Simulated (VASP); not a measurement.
Here is a VASP 6.6.1 calculation.

INCAR

```
SYSTEM = Cd3Te2
PREC = Accurate
ENCUT = 500
EDIFF = 1E-6
ISMEAR = 0
SIGMA = 0.2
LREAL = .False.
LASPH = .True.
NELM = 120
ALGO = Normal
ISIF = 2
LWAVE = .False.
LCHARG = .True.
GGA = PE
LELF = .True.
LVHAR = .True.
NBANDS = 32
GGA_COMPAT = .False.
```

File KPOINTS:

```
Automatic mesh
0
Gamma
  3 3 3
  0 0 0
```

POSCAR

```
Cd3Te2
1.0
    5.5860003008      0.0000000000      0.0000000000
    0.0000000000      5.5860003008      0.0000000000
    0.0000000000      0.0000000000      5.5860003008
Cd Te
3 2
Direct
    0.0000000000      0.5000000000      0.5000000000
    0.5000000000      0.0000000000      0.5000000000
    0.5000000000      0.5000000000      0.0000000000
    0.5000000000      0.5000000000      0.5000000000
    0.0000000000      0.0000000000      0.0000000000
```

Potentials or basis: VASP PAW PBE potentials, release 64 (Cd, Te).

The run is started by

```console
$ cat potpaw_PBE.64/Cd/POTCAR potpaw_PBE.64/Te/POTCAR > POTCAR
$ mpirun -np 1 vasp_std > vasp.out
```

(1) What does it give for the pressure?

(2) Estimate the band gap on the k mesh.

Answers

(1) 0.5 GPa.

(2) zero (bands 24 and 25 overlap by 1.64 eV).

Caveat: the k points lie up to 0.37 Å⁻¹ apart, too coarse for converged energies and pressures of a metal; spin-orbit coupling is left out, which moves the levels of the heavy elements.

Run time: the PBE single point behind this (5 atoms in its input) took 68 s on one MPI rank of Intel Xeon 8481C. The host was shared with other jobs, which can slow a run.
